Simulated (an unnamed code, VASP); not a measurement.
## Two plane-wave programs on Ni

```
Ni
1.0
     0.00000    1.70210    1.70210
     1.70210    0.00000    1.70210
     1.70210    1.70210    0.00000
Ni
1
Direct
  0.00000 0.00000 0.00000
```

Alike in both runs: task single point; functional HSE06; k mesh 8 × 8 × 8; occupations fermi-dirac, width 0.05 eV; collinear spin.

```csv
,VASP,unnamed code
version,VASP 6.6.1,unnamed code
potentials or method,"VASP PAW PBE potentials, release 64 (Ni)",unnamed-code PAW
plane-wave cutoff (eV),520,420
valence electrons in the cell,10,18
```

|  | VASP | unnamed code | unnamed code less VASP |
| --- | --- | --- | --- |
| gap on the k mesh at the Fermi level (eV) | none | none | - |
| pressure (GPa) | 19.4 | 19.1 | -0.30 |
| net moment per atom (μB) | 0.70 | 0.70 | 0.000 |
| size of the moment on the site where the two differ most (μB) | 0.71 | 0.82 | +0.103 |

Site moments also hang on the region over which each program counts them. A gap of «none» marks a metal or a gap that the smearing closes. With one functional, cell and mesh, what is left measures potentials, basis and numerics. VASP's potentials hold 10 valence electrons a cell and the unnamed code's 18, so a difference there can come from the potentials and not from the codes.

The k mesh is coarse, so the values compare programs but aren't converged. Noted on the unnamed code's run: the magnetic or orbital state may not be the lowest.

Time and hardware:

- unnamed code: 16 s of wall time on 1 NVIDIA H100 GPU, with 2 threads of an AMD EPYC 7R13 (Zen 3).

Each time is that of a single run on a host shared with other jobs, which can slow it. A time includes anything else that the run computed. The unnamed code was a development build.
